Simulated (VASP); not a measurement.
# Si5C19 (P1) in VASP: single point with PBE

Aim: the single point of Si5C19 with PBE.

All numbers are computed with VASP 6.6.1; they aren't measurements. Logs are shortened: lines on timing, memory, paths and dates and some standing lists are left out, and cuts for length are marked.

## (1) The cell of the first run

The typed cell holds 24 atoms: a = 5.592 Å, b = 5.590 Å, c = 6.834 Å, α = 90.43°, β = 89.85°, γ = 119.83°.

## (2) Single point, PBE

INCAR reads:

```
PREC = Accurate ; ENCUT = 520
EDIFF = 1E-6 ; ISMEAR = 0
SIGMA = 0.02 ; LREAL = Auto
LASPH = T ; NELM = 100
ALGO = Normal ; ISIF = 2
LWAVE = F ; LCHARG = T
GGA = PE ; LVHAR = T
NBANDS = 66 ; KPAR = 4
```

KPOINTS reads:

```
Automatic mesh
0
Gamma
  7 7 5
```

POSCAR reads:

```
Si5C19
1.0
   -3.9617060000     -3.9462280000      0.0029050000
    0.0058240000      3.9374980000      3.9680510000
   -3.9415510000      3.9289780000     -3.9653550000
C Si
19 5
Direct
    0.5171792773      0.0131124024      0.9775288832
    0.8333412577      0.1744817774      0.6481994081
    0.6831809158      0.3541022354      0.3314761571
    0.1550003694      0.3254213866      0.3387440434
    0.5085395151      0.4960630189      0.0233958702
    0.9935144747      0.4927249964      0.0108736345
    0.6805115273      0.8236487930      0.3452416679
    0.1389339355      0.8171232122      0.3303576846
    0.3638105842      0.1845267121      0.9321667456
    0.8249601297      0.1770243923      0.8961779925
    0.6836198247      0.3254215202      0.5594678462
    0.1362887031      0.3213017296      0.5640006365
    0.5119378860      0.5014698028      0.2610659184
    0.9904189698      0.4941575594      0.2478482505
    0.3314905591      0.6576458731      0.9384061192
    0.8221690139      0.6347785128      0.9421049148
    0.6826273781      0.8611193980      0.5767321074
    0.1641230390      0.8299299702      0.5599131793
    0.9898850382      0.9909655452      0.2723697603
    0.0000337420      0.0008635244      0.0062074943
    0.3369060009      0.1715696104      0.6582219693
    0.8330333142      0.6628397080      0.6714591818
    0.3321797846      0.6647039551      0.6666649575
    0.5016864502      0.9972538270      0.2445125280
```

Potentials or basis: VASP PAW PBE potentials, release 64 (C, Si).

On the command line:

```console
> cat potpaw_PBE.64/C/POTCAR potpaw_PBE.64/Si/POTCAR > POTCAR
> mpirun -np 4 vasp_std > vasp.out
```

OUTCAR:

```text
PREC = Accurate
   ENCUT = 520
   EDIFF = 1E-6
   ISMEAR = 0
   LREAL = Auto
   LASPH = T
   NELM = 100
   ISIF = 2
   GGA = PE

 ion  position               nearest neighbor table
   1  0.517  0.013  0.978-  10 1.60   9 1.60  15 1.74  24 1.83
   2  0.833  0.174  0.648-  12 1.58  11 1.58  17 1.59  10 1.70
   3  0.683  0.354  0.331-  11 1.57  14 1.60  13 1.62  24 1.83
   4  0.155  0.325  0.339-  12 1.54  19 1.68  14 1.73  13 1.81
   5  0.509  0.496  0.023-  16 1.62  13 1.62   9 1.63  15 1.74
   6  0.994  0.493  0.011-  16 1.59  14 1.62  15 1.71  10 1.72
[... 11 lines left out ...]
  18  0.164  0.830  0.560-   8 1.57  23 1.77  22 1.78  21 1.78
  19  0.990  0.991  0.272-   7 1.58   8 1.62   4 1.68  20 1.82
  20  0.000  0.001  0.006-  19 1.82  16 1.83   9 1.84  10 1.86  22 2.80  21 2.89
  21  0.337  0.172  0.658-  18 1.78  11 1.82  12 1.82   9 1.88  22 2.77  23 2.77  23 2.82  22 2.84
                            20 2.89
  22  0.833  0.663  0.671-  18 1.78  11 1.80  17 1.82  16 1.86  21 2.77  23 2.79  20 2.80  23 2.81
                            21 2.84
  23  0.332  0.665  0.667-  18 1.77  12 1.81  17 1.81  15 1.86  21 2.77  22 2.79  22 2.81  21 2.82

  24  0.502  0.997  0.245-   3 1.83   1 1.83   7 1.84   8 1.86

  LATTYP: Found a triclinic cell.
 ALAT       =     5.6051378364
 B/A-ratio  =     2.3474010214
 C/A-ratio  =     2.9882730151
 COS(alpha) =     0.0009706134
 COS(beta)  =     0.4980505804
 COS(gamma) =     0.8545585179

  Lattice vectors:

 A1 = (   3.9558820000,   0.0087300000,  -3.9709560000)
 A2 = (   3.9702130000,   3.9464380000, -11.9072670000)
 A3 = (  15.8006900000,  -3.9029980000,   3.9568490000)

Analysis of symmetry for initial positions (statically):
=====================================================================
 Subroutine PRICEL returns:
 Original cell was already a primitive cell.

 Routine SETGRP: Setting up the symmetry group for a
 triclinic supercell.

 Subroutine GETGRP returns: Found  1 space group operations
 (whereof  1 operations were pure point group operations)
 out of a pool of  2 trial point group operations.

The static configuration has the point symmetry C_1 .

Analysis of symmetry for dynamics (positions and initial velocities):
=====================================================================
 Subroutine PRICEL returns:
 Original cell was already a primitive cell.

 Routine SETGRP: Setting up the symmetry group for a
 triclinic supercell.

 Subroutine GETGRP returns: Found  1 space group operations
 (whereof  1 operations were pure point group operations)
 out of a pool of  2 trial point group operations.

The dynamic configuration has the point symmetry C_1 .

 Subroutine INISYM returns: Found  1 space group operations
 (whereof  1 operations are pure point group operations),
 and found     1 'primitive' translations

----------------------------------------------------------------------------------------

                                     Primitive cell

  volume of cell :     185.2950

  direct lattice vectors                    reciprocal lattice vectors
    -3.961706000 -3.946228000  0.002905000    -0.168401504 -0.084282783  0.083880993
     0.005824000  3.937498000  3.968051000    -0.084388561  0.084843185  0.167946835
    -3.941551000  3.928978000 -3.965355000    -0.084569306  0.084839124 -0.084061759

  length of vectors
     5.591765222  5.590112088  6.833500764     0.206152068  0.206218173  0.146342146

  position of ions in fractional coordinates (direct lattice)
     0.517179277  0.013112402  0.977528883
     0.833341258  0.174481777  0.648199408
     0.683180916  0.354102235  0.331476157
     0.155000369  0.325421387  0.338744043
     0.508539515  0.496063019  0.023395870
     0.993514475  0.492724996  0.010873635
[... 16 lines left out ...]
     0.332179785  0.664703955  0.666664957
     0.501686450  0.997253827  0.244512528

  ion indices of the primitive-cell ions
   primitive index   ion index
                 1           1
                 2           2
                 3           3
                 4           4
                 5           5
                 6           6
[... 16 lines left out ...]
                23          23
                24          24

----------------------------------------------------------------------------------------

 KPOINTS: Automatic mesh

Automatic generation of k-mesh.
 Grid dimensions read from file:
 generate k-points for:    7    7    5

 Generating k-lattice:

  Cartesian coordinates                     Fractional coordinates (reciprocal lattice)
    -0.024057358 -0.012040398  0.011982999     0.142857143  0.000000000 -0.000000000
    -0.012055509  0.012120455  0.023992405     0.000000000  0.142857143  0.000000000
    -0.016913861  0.016967825 -0.016812352    -0.000000000  0.000000000  0.200000000

  Length of vectors
     0.029450295  0.029459739  0.029268429

  Shift w.r.t. Gamma in fractional coordinates (k-lattice)
     0.000000000  0.000000000  0.000000000

 Subroutine IBZKPT returns following result:
 ===========================================

 Found    123 irreducible k-points:

 Following reciprocal coordinates:
            Coordinates               Weight
  0.000000  0.000000  0.000000      1.000000
  0.142857  0.000000  0.000000      2.000000
  0.285714  0.000000  0.000000      2.000000
  0.428571  0.000000  0.000000      2.000000
 -0.000000  0.142857  0.000000      2.000000
  0.142857  0.142857  0.000000      2.000000
[... 16 lines left out ...]
 -0.428571  0.428571 -0.000000      2.000000
 -0.285714  0.428571 -0.000000      2.000000
 [... further k-points ...]
   k-points           NKPTS =    123   k-points in BZ     NKDIM =    123   number of bands    NBANDS=     66
   number of dos      NEDOS =    301   number of ions     NIONS =     24
   total plane-waves  NPLWV =  95256
   dimension x,y,z NGX =    42 NGY =   42 NGZ =   54
   dimension x,y,z NGXF=    84 NGYF=   84 NGZF=  108
   ions per type =              19   5
   NGX,Y,Z   is equivalent  to a cutoff of  12.49, 12.49, 13.14 a.u.
   NGXF,Y,Z  is equivalent  to a cutoff of  24.97, 24.98, 26.27 a.u.
 SYSTEM =  unknown system
   PREC   = accura    normal or accurate (medium, high low for compatibility)
   ISTART =      0    job   : 0-new  1-cont  2-samecut
   ICHARG =      2    charge: 1-file 2-atom 10-const
   ISPIN  =      1    spin polarized calculation?
   LNONCOLLINEAR =      F non collinear calculations
   LSORBIT =      F    spin-orbit coupling
   LASPH  =      T    aspherical Exc in radial PAW
   ENCUT  =  520.0 eV  38.22 Ry    6.18 a.u.  10.40 10.39 12.71*2*pi/ulx,y,z
   NELM   =    100;   NELMIN=  2; NELMDL= -5     # of ELM steps
   EDIFF  = 0.1E-05   stopping-criterion for ELM
   LREAL  =      T    real-space projection
   EDIFFG = 0.1E-04   stopping-criterion for IOM
   NSW    =      0    number of steps for IOM
   IBRION =     -1    ionic relax: 0-MD 1-quasi-New 2-CG
   NFREE  =      0    steps in history (QN), initial steepest desc. (CG)
   ISIF   =      2    stress and relaxation
   ISYM   =      2    0-nonsym 1-usesym 2-fastsym
   POTIM  = 0.5000    time-step for ionic-motion
   TEBEG  =    0.0;   TEEND  =   0.0 temperature during run
   PSTRESS=    0.0 pullay stress
   NELECT =      96.0000    total number of electrons
   NUPDOWN=      -1.0000    fix difference up-down
   EMIN   =  10.00;   EMAX   =-10.00  energy-range for DOS
   EFERMI =   0.00;   METHOD = LEGACY
   ISMEAR =     0;   SIGMA  =   0.02  broadening in eV -4-tet -1-fermi 0-gaus
   EFERMI_NEDOS =   21; number of points for ismear=-14 and -15
   IALGO  =     38    algorithm
   IMIX   =      4    mixing-type and parameters
     AMIX     =   0.40;   BMIX     =  1.00
     AMIX_MAG =   1.60;   BMIX_MAG =  1.00
  volume/ion in A,a.u.               =       7.72        52.10
  Fermi-wavevector in a.u.,A,eV,Ry     =   1.314853  2.484713 23.522287  1.728839
  Thomas-Fermi vector in A             =   2.445077
   LORBIT       =      0    0 simple, 1 ext, 2 COOP (PROOUT), +10 PAW based schemes
   GGA     = PE    functional components
   LHFCALC =     F    Hartree Fock is set to
   AEXX    =    0.0000 exact exchange contribution
   IVDW    =     0    specifies the selected vdW correction
   LEPSILON=     F    determine dielectric tensor
   LRPA    =     F    only Hartree local field effects (RPA)
 non-spin polarized calculation
 Gauss-broadening in eV      SIGMA  =   0.02
  energy-cutoff  :      520.00
  volume of cell :      185.30
 maximum number of plane-waves:      5027
 NGX is ok and might be reduce to    42

 number of electron      95.9999999 magnetization

 Free energy of the ion-electron system (eV)
  ---------------------------------------------------
  ext. energy  EPLUGINS =         0.00000000
  ---------------------------------------------------
  free energy    TOTEN  =      -190.15641973 eV

  energy without entropy =     -190.15641973  energy(sigma->0) =     -190.15641973

 E-fermi :   9.7550     XC(G=0): -12.1807

 val. band max:        9.6599853476   @ k =   0.0000   0.0000   0.0000
 cond. band min:      10.7902758164   @ k =   0.0000   0.0000   0.0000
 fundamental gap:      1.1302904689
 Fermi energy:         9.7550111844

 k-point     1 :       0.0000    0.0000    0.0000
  band No.  band energies     occupation
      1      -9.7428      2.00000
      2      -7.6672      2.00000
      3      -7.0526      2.00000
      4      -5.7790      2.00000
      5      -5.6400      2.00000
      6      -5.2100      2.00000
[... 52 lines left out ...]
     59      14.1720      0.00000
     60      14.2131      0.00000

 k-point     2 :       0.1429    0.0000    0.0000
  band No.  band energies     occupation
      1      -9.6472      2.00000
      2      -7.5992      2.00000
      3      -7.0040      2.00000
      4      -6.2981      2.00000
      5      -5.7445      2.00000
      6      -5.4622      2.00000
[... 1375 lines left out ...]
     59      14.9614      0.00000
     60      15.1343      0.00000

 k-point    24 :      -0.2857    0.4286   -0.0000
  band No.  band energies     occupation
      1      -9.0655      2.00000
      2      -7.8946      2.00000
      3      -6.9896      2.00000
      4      -6.9015      2.00000
      5      -6.0482      2.00000
      6      -5.5179      2.00000
[... 52 lines left out ...]
     59      14.7934      0.00000
     60      15.0250      0.00000

 [... further k-points ...]

 [bands above 60 left out]

------------------------ aborting loop because EDIFF is reached ----------------------------------------

  FORCE on cell =-STRESS in cart. coord.  units (eV):
  Direction    XX          YY          ZZ          XY          YZ          ZX
  --------------------------------------------------------------------------------------
  -------------------------------------------------------------------------------------
  Total       -0.1026112     -0.0946200     -0.0230451      0.0083588     -0.0792908      0.0283207
  in kB       -0.8872414     -0.8181443     -0.1992620      0.0722757     -0.6855983      0.2448784
  external PRESSURE =      -0.6348826 kB  Pullay stress =       0.0000000 kB

 VOLUME and BASIS-vectors are now :
 -----------------------------------------------------------------------------
  energy-cutoff  :      520.00
  volume of cell :      185.30
      direct lattice vectors                 reciprocal lattice vectors
    -3.961706000 -3.946228000  0.002905000    -0.168401504 -0.084282783  0.083880993
     0.005824000  3.937498000  3.968051000    -0.084388561  0.084843185  0.167946835
    -3.941551000  3.928978000 -3.965355000    -0.084569306  0.084839124 -0.084061759

 POSITION                                       TOTAL-FORCE (eV/Angst)
 -----------------------------------------------------------------------------------
     -5.90182      1.85141     -3.82272        -0.017290     -0.010815     -0.012582
     -5.85535     -0.05477     -1.87557        -0.017350      0.015456     -0.005103
     -4.01103      0.00065      0.09266        -0.002580     -0.003851      0.001915
     -1.94735      2.00060     -0.05150         0.028957     -0.021160      0.014218
     -2.10401      0.03836      1.87711         0.007226      0.011743      0.002375
     -3.97600     -1.93781      1.91493         0.000341     -0.015522     -0.005831
[... 16 lines left out ...]
     -3.93982      3.92573     -0.00502        -0.014078     -0.002052     -0.005319
     -2.94548      2.90760      2.98903         0.006934     -0.014290     -0.004050
 -----------------------------------------------------------------------------------
    total drift:                                0.014269     -0.019898     -0.001990

  FREE ENERGIE OF THE ION-ELECTRON SYSTEM (eV)
  ---------------------------------------------------
  free  energy   TOTEN  =      -190.1564197279 eV

  energy  without entropy=     -190.1564197279  energy(sigma->0) =     -190.15641973
```

Run time: 9 min. Hardware: 4 MPI ranks of Intel Xeon Platinum 8259CL at 2.50GHz (Skylake/Cascade Lake), shared host; peak memory 0.91 GiB.

What came out:

| Quantity | Value |
| --- | --- |
| Free energy | -190.1564 eV |
| Pressure | -0.1 GPa |
| Largest force | 0.039 eV/Å |
| Band gap on the k mesh | 1.13 eV |

Forces on the atoms (eV/Å):
```
C   -0.017 -0.011 -0.013
C   -0.017  0.015 -0.005
C   -0.003 -0.004  0.002
C    0.029 -0.021  0.014
C    0.007  0.012  0.002
C    0.000 -0.016 -0.006
C    0.013  0.020  0.010
C   -0.016 -0.018  0.019
C    0.029 -0.015  0.004
C   -0.013  0.000  0.004
C    0.010  0.000 -0.007
C   -0.024 -0.006 -0.011
C   -0.004  0.003  0.023
C   -0.003 -0.005 -0.002
C    0.015  0.010  0.000
C    0.013 -0.003  0.022
C    0.008  0.009 -0.034
C   -0.016  0.012 -0.014
C    0.012 -0.011  0.012
Si  -0.010  0.007  0.012
Si  -0.012  0.018 -0.004
Si   0.008  0.020 -0.020
Si  -0.014 -0.002 -0.005
Si   0.007 -0.014 -0.004
```

Levels at points of the mesh, in eV from the valence-band top:
| k point | band 46 | band 47 | band 48 | band 49 | band 50 | band 51 |
| --- | --- | --- | --- | --- | --- | --- |
| (0.00, 0.00, 0.00) | -0.74 | -0.13 | 0.00 | 1.13 | 1.60 | 2.08 |
